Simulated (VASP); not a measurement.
BAs: electric field gradients with LDA

Crystal: BAs.

```
B As
1.0
     0.07165    2.42433    2.42433
     2.42433    0.07165    2.42433
     2.42433    2.42433    0.07165
B As
1 1
Direct
  0.00000 0.00000 0.00000
  0.75000 0.75000 0.75000
```

This cell differs from its parent crystal: equal xy, yz and zx shear strains of +3 %.

```
Program                : VASP 6.6.1
Task                   : electric field gradients
Functional             : LDA
Potentials or basis    : VASP PAW LDA potentials, release 64 (B, As)
Cutoff                 : 420 eV
k mesh                 : 15 × 15 × 15
Occupations            : fermi-dirac, width 0.03 eV
Spin                   : no spin polarisation
Dipole correction      : no
Further INCAR settings : ALGO = Normal; EDIFF = 1e-08; NBANDS = 11
```

| Quantity | Value |
| --- | --- |
| Pressure | -2.6 GPa |
| Largest force | 0.277 eV/Å |
| Band gap on the k mesh | 1.03 eV, indirect (least direct gap 2.44 eV) |

Forces on the atoms (eV/Å):
```
B   -0.160 -0.160 -0.160
As   0.160  0.160  0.160
```

Stress tensor (GPa, compression positive):
```
-2.58 -4.72 -4.72
-4.72 -2.58 -4.72
-4.72 -4.72 -2.58
```

Levels at points of the mesh, in eV from the valence-band top:
```csv
k point,band 2,band 3,band 4,band 5,band 6,band 7
"(0.00, 0.00, 0.00)",-0.13,0.00,0.00,2.44,3.51,3.51
```

Electric field gradients, principal values (V/Å²):
```
atom    least   middle  greatest (by size)
 1 B   -1.747   -1.747               3.493
2 As  -18.023  -18.023              36.046
```

Run time: 43 s on 1 thread of Intel(R) Xeon(R) Platinum 8375C CPU @ 2.90GHz (Ice Lake), with other jobs on the host, peak memory 0.19 GiB.

Caveat: the cell differs from its parent crystal (equal xy, yz and zx shear strains of +3 %); without QUAD_EFG the Cq values of the log hold for a quadrupole moment of 1 mb, not for the nuclei. A k mesh can miss the band edges.
